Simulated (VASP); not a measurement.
# ReBr2 (Fm-3m) in VASP: further runs

ReBr2 is run at these levels: PBE; tasks: relaxation of cell and atoms.

Everything below comes from runs of VASP 6.6.1. Logs are shortened: lines on timing, memory, paths and dates and some standing lists are left out, and cuts for length are marked.

**1. The cell of the first run**

Symmetry: Fm-3m, No. 225, cubic system. The conventional cell has a = 6.305 Å, b = 6.305 Å, c = 6.305 Å, α = 90.00°, β = 90.00°, γ = 90.00°. Within 3.6 Å of Re (site symmetry m-3m) lie 8 Br at 2.73 Å. Br (site symmetry -43m) has 4 Re at 2.73 Å and 6 Br at 3.15 Å within 3.6 Å.

**2. Relaxation of cell and atoms, PBE, collinear spin**

INCAR reads:

```
ALGO = Normal
EDIFF = 1E-6
EDIFFG = -0.04
ENCUT = 600
GGA = PE
IBRION = 2
ISIF = 3
ISMEAR = 0
ISPIN = 2
LASPH = True
LCHARG = False
LMAXMIX = 4
LORBIT = 11
LREAL = False
LWAVE = False
MAGMOM = 0.62 0 0
NELM = 150
NSW = 90
PREC = Accurate
SIGMA = 0.1
```

KPOINTS reads:

```
k-points
0
Gamma
  6 6 6
```

POSCAR reads:

```
ReBr2
1.0
    0.0000000000      3.1526211968      3.1526211968
    3.1526211968      0.0000000000      3.1526211968
    3.1526211968      3.1526211968      0.0000000000
Re Br
1 2
Direct
    0.0000000000      0.0000000000      0.0000000000
    0.2500000000      0.2500000000      0.2500000000
    0.7500000000      0.7500000000      0.7500000000
```

Potentials or basis: VASP PAW PBE potentials, release 64 (Re, Br).

Launch:

```sh
cat potpaw_PBE.64/Re/POTCAR potpaw_PBE.64/Br/POTCAR > POTCAR
mpirun -np 1 vasp_std > vasp.out
```

OUTCAR:

```text
EDIFF = 1E-6
   EDIFFG = -0.04
   ENCUT = 600
   GGA = PE
   IBRION = 2
   ISIF = 3
   ISMEAR = 0
   ISPIN = 2
   LASPH = True
   LORBIT = 11
   LREAL = False
   NELM = 150
   NSW = 90
   PREC = Accurate

 ion  position               nearest neighbor table
   1  0.000  0.000  0.000-   3 2.73   3 2.73   3 2.73   2 2.73   3 2.73   2 2.73   2 2.73   2 2.73

   2  0.250  0.250  0.250-   1 2.73   1 2.73   1 2.73   1 2.73
   3  0.750  0.750  0.750-   1 2.73   1 2.73   1 2.73   1 2.73

  LATTYP: Found a face centered cubic cell.
 ALAT       =     6.3052423936

  Lattice vectors:

 A1 = (   0.0000000000,   3.1526211968,   3.1526211968)
 A2 = (   3.1526211968,   0.0000000000,   3.1526211968)
 A3 = (   3.1526211968,   3.1526211968,   0.0000000000)

Analysis of symmetry for initial positions (statically):
=====================================================================
 Subroutine PRICEL returns:
 Original cell was already a primitive cell.

 Routine SETGRP: Setting up the symmetry group for a
 face centered cubic supercell.

 Subroutine GETGRP returns: Found 48 space group operations
 (whereof 48 operations were pure point group operations)
 out of a pool of 48 trial point group operations.

The static configuration has the point symmetry O_h .

Analysis of symmetry for dynamics (positions and initial velocities):
=====================================================================
 Subroutine PRICEL returns:
 Original cell was already a primitive cell.

 Routine SETGRP: Setting up the symmetry group for a
 face centered cubic supercell.

 Subroutine GETGRP returns: Found 48 space group operations
 (whereof 48 operations were pure point group operations)
 out of a pool of 48 trial point group operations.

The dynamic configuration has the point symmetry O_h .

Analysis of structural, dynamic, and magnetic symmetry:
=====================================================================
 Subroutine PRICEL returns:
 Original cell was already a primitive cell.

 Routine SETGRP: Setting up the symmetry group for a
 face centered cubic supercell.

 Subroutine GETGRP returns: Found 48 space group operations
 (whereof 48 operations were pure point group operations)
 out of a pool of 48 trial point group operations.

The overall configuration has the point symmetry O_h .

 Subroutine INISYM returns: Found 48 space group operations
 (whereof 48 operations are pure point group operations),
 and found     1 'primitive' translations

----------------------------------------------------------------------------------------

                                     Primitive cell

  volume of cell :      62.6679

  direct lattice vectors                    reciprocal lattice vectors
     0.000000000  3.152621197  3.152621197    -0.158598185  0.158598185  0.158598185
     3.152621197  0.000000000  3.152621197     0.158598185 -0.158598185  0.158598185
     3.152621197  3.152621197  0.000000000     0.158598185  0.158598185 -0.158598185

  length of vectors
     4.458479654  4.458479654  4.458479654     0.274700115  0.274700115  0.274700115

  position of ions in fractional coordinates (direct lattice)
     0.000000000  0.000000000  0.000000000
     0.250000000  0.250000000  0.250000000
     0.750000000  0.750000000  0.750000000

  ion indices of the primitive-cell ions
   primitive index   ion index
                 1           1
                 2           2
                 3           3

----------------------------------------------------------------------------------------

 KPOINTS: k-points

Automatic generation of k-mesh.
 Grid dimensions read from file:
 generate k-points for:    6    6    6

 Generating k-lattice:

  Cartesian coordinates                     Fractional coordinates (reciprocal lattice)
    -0.026433031  0.026433031  0.026433031     0.166666667  0.000000000  0.000000000
     0.026433031 -0.026433031  0.026433031     0.000000000  0.166666667  0.000000000
     0.026433031  0.026433031 -0.026433031     0.000000000  0.000000000  0.166666667

  Length of vectors
     0.045783352  0.045783352  0.045783352

  Shift w.r.t. Gamma in fractional coordinates (k-lattice)
     0.000000000  0.000000000  0.000000000

 Subroutine IBZKPT returns following result:
 ===========================================

 Found     16 irreducible k-points:

 Following reciprocal coordinates:
            Coordinates               Weight
  0.000000  0.000000  0.000000      1.000000
  0.166667  0.000000  0.000000      8.000000
  0.333333  0.000000  0.000000      8.000000
  0.500000  0.000000  0.000000      4.000000
  0.166667  0.166667  0.000000      6.000000
  0.333333  0.166667  0.000000     24.000000
[... 8 lines left out ...]
 -0.333333  0.333333  0.166667     24.000000
 -0.333333  0.500000  0.166667     12.000000
   k-points           NKPTS =     16   k-points in BZ     NKDIM =     16   number of bands    NBANDS=     14
   number of dos      NEDOS =    301   number of ions     NIONS =      3
   total plane-waves  NPLWV =  46656
   dimension x,y,z NGX =    36 NGY =   36 NGZ =   36
   dimension x,y,z NGXF=    72 NGYF=   72 NGZF=   72
   ions per type =               1   2
   NGX,Y,Z   is equivalent  to a cutoff of  13.42, 13.42, 13.42 a.u.
   NGXF,Y,Z  is equivalent  to a cutoff of  26.85, 26.85, 26.85 a.u.
 SYSTEM =  unknown system
   PREC   = accura    normal or accurate (medium, high low for compatibility)
   ISTART =      0    job   : 0-new  1-cont  2-samecut
   ICHARG =      2    charge: 1-file 2-atom 10-const
   ISPIN  =      2    spin polarized calculation?
   LNONCOLLINEAR =      F non collinear calculations
   LSORBIT =      F    spin-orbit coupling
   LASPH  =      T    aspherical Exc in radial PAW
   ENCUT  =  600.0 eV  44.10 Ry    6.64 a.u.   8.90  8.90  8.90*2*pi/ulx,y,z
   NELM   =    150;   NELMIN=  2; NELMDL= -5     # of ELM steps
   EDIFF  = 0.1E-05   stopping-criterion for ELM
   LREAL  =      F    real-space projection
   EDIFFG = -.4E-01   stopping-criterion for IOM
   NSW    =     90    number of steps for IOM
   IBRION =      2    ionic relax: 0-MD 1-quasi-New 2-CG
   NFREE  =      1    steps in history (QN), initial steepest desc. (CG)
   ISIF   =      3    stress and relaxation
   ISYM   =      2    0-nonsym 1-usesym 2-fastsym
   POTIM  = 0.5000    time-step for ionic-motion
   TEBEG  =    0.0;   TEEND  =   0.0 temperature during run
   PSTRESS=    0.0 pullay stress
   NELECT =      21.0000    total number of electrons
   NUPDOWN=      -1.0000    fix difference up-down
   EMIN   =  10.00;   EMAX   =-10.00  energy-range for DOS
   EFERMI =   0.00;   METHOD = LEGACY
   ISMEAR =     0;   SIGMA  =   0.10  broadening in eV -4-tet -1-fermi 0-gaus
   EFERMI_NEDOS =   21; number of points for ismear=-14 and -15
   IALGO  =     38    algorithm
   IMIX   =      4    mixing-type and parameters
     AMIX     =   0.40;   BMIX     =  1.00
     AMIX_MAG =   1.60;   BMIX_MAG =  1.00
  volume/ion in A,a.u.               =      20.89       140.97
  Fermi-wavevector in a.u.,A,eV,Ry     =   1.137102  2.148811 17.592350  1.293001
  Thomas-Fermi vector in A             =   2.273807
   LORBIT       =     11    0 simple, 1 ext, 2 COOP (PROOUT), +10 PAW based schemes
   GGA     = PE    functional components
   LHFCALC =     F    Hartree Fock is set to
   AEXX    =    0.0000 exact exchange contribution
   IVDW    =     0    specifies the selected vdW correction
   LEPSILON=     F    determine dielectric tensor
   LRPA    =     F    only Hartree local field effects (RPA)
 conjugate gradient relaxation of ions
 spin polarized calculation
 Gauss-broadening in eV      SIGMA  =   0.10
  energy-cutoff  :      600.00
  volume of cell :       62.67
 maximum number of plane-waves:      2121
   NGX = 17   NGY = 17   NGZ = 17

--------------------------------------- Ionic step        1  -------------------------------------------

 number of electron      20.9999998 magnetization      -0.0002511

 number of electron      20.9999998 magnetization       0.0001138

 Free energy of the ion-electron system (eV)
  ---------------------------------------------------
  ext. energy  EPLUGINS =         0.00000000
  ---------------------------------------------------
  free energy    TOTEN  =       -12.99236307 eV

  energy without entropy =      -12.98268257  energy(sigma->0) =      -12.98752282

------------------------ aborting loop because EDIFF is reached ----------------------------------------

  FORCE on cell =-STRESS in cart. coord.  units (eV):
  Direction    XX          YY          ZZ          XY          YZ          ZX
  --------------------------------------------------------------------------------------
  -------------------------------------------------------------------------------------
  Total       -0.2133992     -0.2133992     -0.2133992      0.0000000     -0.0000000      0.0000000
  in kB       -5.4557951     -5.4557951     -5.4557951      0.0000000     -0.0000000      0.0000000
  external PRESSURE =      -5.4557951 kB  Pullay stress =       0.0000000 kB
[... 63 lines left out ...]
--------------------------------------- Ionic step        3  -------------------------------------------

 number of electron      20.9999997 magnetization      -0.0000124

 number of electron      20.9999997 magnetization       0.0000012

 Free energy of the ion-electron system (eV)
  ---------------------------------------------------
  ext. energy  EPLUGINS =         0.00000000
  ---------------------------------------------------
  free energy    TOTEN  =       -12.99298227 eV

  energy without entropy =      -12.98355232  energy(sigma->0) =      -12.98826730

 E-fermi :   6.1825     XC(G=0): -10.6405

 val. band max:        6.1689196126   @ k =  -0.3333   0.3333   0.0000
 cond. band min:       6.2538371014   @ k =   0.5000   0.3333   0.0000
 fundamental gap:      0.0849174888
 Fermi energy:         6.1825336614

 spin component 1

 k-point     1 :       0.0000    0.0000    0.0000
  band No.  band energies     occupation
      1     -12.5097      1.00000
      2      -9.8657      1.00000
      3      -1.2590      1.00000
      4      -1.2590      1.00000
      5      -1.2590      1.00000
      6       2.7158      1.00000
      7       2.7158      1.00000
      8       2.7158      1.00000
      9       4.4534      1.00000
     10       4.4535      1.00000
     11       7.2344      0.00000
     12       8.1698      0.00000
     13       8.1698      0.00000
     14       8.1699      0.00000
[... 239 lines left out ...]
 k-point    16 :      -0.3333    0.5000    0.1667
  band No.  band energies     occupation
      1     -11.2788      1.00000
      2     -10.9720      1.00000
      3      -2.5152      1.00000
      4      -1.4546      1.00000
      5      -0.2767      1.00000
      6       1.1440      1.00000
      7       1.9809      1.00000
      8       3.7016      1.00000
      9       4.7370      1.00000
     10       5.2614      1.00000
     11       5.9435      0.99964
     12       6.4220      0.00035
     13       7.3564      0.00000
     14       9.3918      0.00000
 Fermi energy:         6.1825336614

 spin component 2

 k-point     1 :       0.0000    0.0000    0.0000
  band No.  band energies     occupation
      1     -12.5097      1.00000
      2      -9.8657      1.00000
      3      -1.2590      1.00000
      4      -1.2590      1.00000
      5      -1.2590      1.00000
      6       2.7158      1.00000
      7       2.7158      1.00000
      8       2.7158      1.00000
      9       4.4534      1.00000
     10       4.4535      1.00000
     11       7.2344      0.00000
     12       8.1698      0.00000
     13       8.1698      0.00000
     14       8.1699      0.00000
[... 283 lines left out ...]
  FREE ENERGIE OF THE ION-ELECTRON SYSTEM (eV)
  ---------------------------------------------------
  free  energy   TOTEN  =       -12.9929822707 eV

  energy  without entropy=      -12.9835523229  energy(sigma->0) =      -12.98826730

 reached required accuracy - stopping structural energy minimisation

 total charge

# of ion       s       p       d       tot
------------------------------------------
    1        0.375   0.311   4.884   5.570
    2        1.636   3.113   0.086   4.835
    3        1.636   3.113   0.086   4.835
--------------------------------------------------
tot          3.647   6.536   5.057  15.239

 magnetization (x)

# of ion       s       p       d       tot
------------------------------------------
    1       -0.000   0.000   0.000   0.000
    2       -0.000  -0.000   0.000  -0.000
    3       -0.000  -0.000   0.000  -0.000
--------------------------------------------------
tot         -0.000  -0.000   0.000  -0.000
```

Run time: 2.8 min. Hardware: 1 thread of Intel Xeon 8259CL, shared host; peak memory 0.25 GiB.

What came out:

```yaml
Free_energy: -12.9930 eV
Relaxed_volume: 20.77 Å³/atom
Relaxed_cell: a = 4.450 Å, b = 4.450 Å, c = 4.450 Å, α = 60.00°, β = 60.00°, γ = 60.00°
Space_group_after_relaxing_to_0.1_Å: Fm-3m (No. 225)
Energy_gained_by_relaxing: 0.2 meV/atom
Ionic_steps: 3
Pressure_after_relaxing: 0.0 GPa
Net_moment: 0.00 μB per cell
Valence_electrons_inside_the_program's_atomic_spheres: Re 5.57; Br 4.83
```

The path:
```csv
step,energy change (eV),largest force (eV/Å),pressure (GPa),volume (Å³)
1,0.0000,0.0000,-0.55,62.67
2,-0.0002,0.0000,0.46,62.02
3,-0.0006,0.0000,0.04,62.31
```

Final structure:
```cif
data_structure
_symmetry_space_group_name_H-M 'P 1'
_symmetry_Int_Tables_number 1
_cell_length_a 4.4500
_cell_length_b 4.4500
_cell_length_c 4.4500
_cell_angle_alpha 60.000
_cell_angle_beta 60.000
_cell_angle_gamma 60.000
_cell_volume 62.31
loop_
_atom_site_label
_atom_site_type_symbol
_atom_site_fract_x
_atom_site_fract_y
_atom_site_fract_z
_atom_site_occupancy
Re1 Re 0.00000 0.00000 0.00000 1
Br1 Br 0.25000 0.25000 0.25000 1
Br2 Br 0.75000 0.75000 0.75000 1
```

Levels at points of the mesh, in eV from the Fermi level:
Spin up:
```
           k point  band 8  band 9  band 10  band 11  band 12  band 13
(0.00, 0.00, 0.00)   -3.47   -1.73    -1.73     1.05     1.99     1.99
(0.50, 0.00, 0.00)   -5.36   -1.38    -1.38    -0.37     1.72     1.72
(0.50, 0.50, 0.00)   -2.28   -2.06    -0.96    -0.33     0.97     0.97
```
Spin down:
```tsv
k point	band 7	band 8	band 9	band 10	band 11	band 12	band 13	band 14
(0.00, 0.00, 0.00)	-3.47	-3.47	-1.73	-1.73	1.05	1.99	1.99	1.99
(0.50, 0.00, 0.00)	-5.36	-5.36	-1.38	-1.38	-0.37	1.72	1.72	4.02
(0.50, 0.50, 0.00)	-4.28	-2.28	-2.06	-0.96	-0.33	0.97	0.97	3.31
```

Caveat: spin-orbit coupling is left out, which moves the levels of the heavy elements.

**3. Relaxation of cell and atoms, PBE**

This run uses another cell than the first one, of 20.75 Å³/atom.

INCAR reads:

```
SYSTEM = ReBr2
PREC = Accurate ; ENCUT = 600
EDIFF = 1E-7 ; ISMEAR = 0
SIGMA = 0.1 ; LREAL = .FALSE.
LASPH = .TRUE. ; NELM = 60
ALGO = Normal ; ISIF = 3
LWAVE = .FALSE. ; LCHARG = .FALSE.
GGA = PE ; IBRION = 2
NSW = 100 ; EDIFFG = -0.01
```

KPOINTS reads:

```
regular mesh
0
G
  12 12 12
  0 0 0
```

POSCAR reads:

```
ReBr2
1.0
    0.0000000000      3.1454413821      3.1454413821
    3.1454413821      0.0000000000      3.1454413821
    3.1454413821      3.1454413821      0.0000000000
Re Br
1 2
Direct
    0.0000000000      0.0000000000      0.0000000000
    0.2500000000      0.2500000000      0.2500000000
    0.7500000000      0.7500000000      0.7500000000
```

Potentials or basis: VASP PAW PBE potentials, release 64 (Re, Br).

Launch:

```sh
cat potpaw_PBE.64/Re/POTCAR potpaw_PBE.64/Br/POTCAR > POTCAR
mpirun -np 1 vasp_std > vasp.out
```

It took 4.5 min on 1 thread of Intel Xeon 8259CL, shared host; peak memory 0.26 GiB.

Results (log left out):

| Quantity | Value |
| --- | --- |
| Free energy | -12.9819 eV |
| Relaxed volume | 20.79 Å³/atom |
| Relaxed cell | a = 4.452 Å, b = 4.452 Å, c = 4.452 Å, α = 60.00°, β = 60.00°, γ = 60.00° |
| Space group after relaxing (to 0.1 Å) | Fm-3m (No. 225) |
| Energy gained by relaxing | 0.0 meV/atom |
| Ionic steps | 3 |
| Pressure after relaxing | 0.0 GPa |
| Band gap on the k mesh | zero (an odd number of electrons rules out a gap without spin polarisation) |

Final structure:
```yaml
crystal:
  lattice:
    - [0.00000, 3.14777, 3.14777]
    - [3.14777, 0.00000, 3.14777]
    - [3.14777, 3.14777, 0.00000]
  atoms:
    - { symbol: Re, position: [0.00000, 0.00000, 0.00000] }
    - { symbol: Br, position: [0.25000, 0.25000, 0.25000] }
    - { symbol: Br, position: [0.75000, 0.75000, 0.75000] }
```

Levels at points of the mesh, in eV from the Fermi level:
| k point | band 7 | band 8 | band 9 | band 10 | band 11 | band 12 | band 13 | band 14 |
| --- | --- | --- | --- | --- | --- | --- | --- | --- |
| (0.00, 0.00, 0.00) | -3.45 | -3.45 | -1.72 | -1.72 | 1.06 | 1.99 | 1.99 | 1.99 |
| (0.50, 0.00, 0.00) | -5.35 | -5.35 | -1.37 | -1.37 | -0.37 | 1.73 | 1.73 | 4.02 |
| (0.50, 0.50, 0.00) | -4.26 | -2.27 | -2.05 | -0.95 | -0.32 | 0.98 | 0.98 | 3.31 |

Caveat: spin-orbit coupling is left out, which moves the levels of the heavy elements; an odd number of electrons without spin polarisation forces a metal; a magnetic or distorted state may lie lower.

The gap in the log of VASP goes by the Fermi energy; the results here count the filled bands.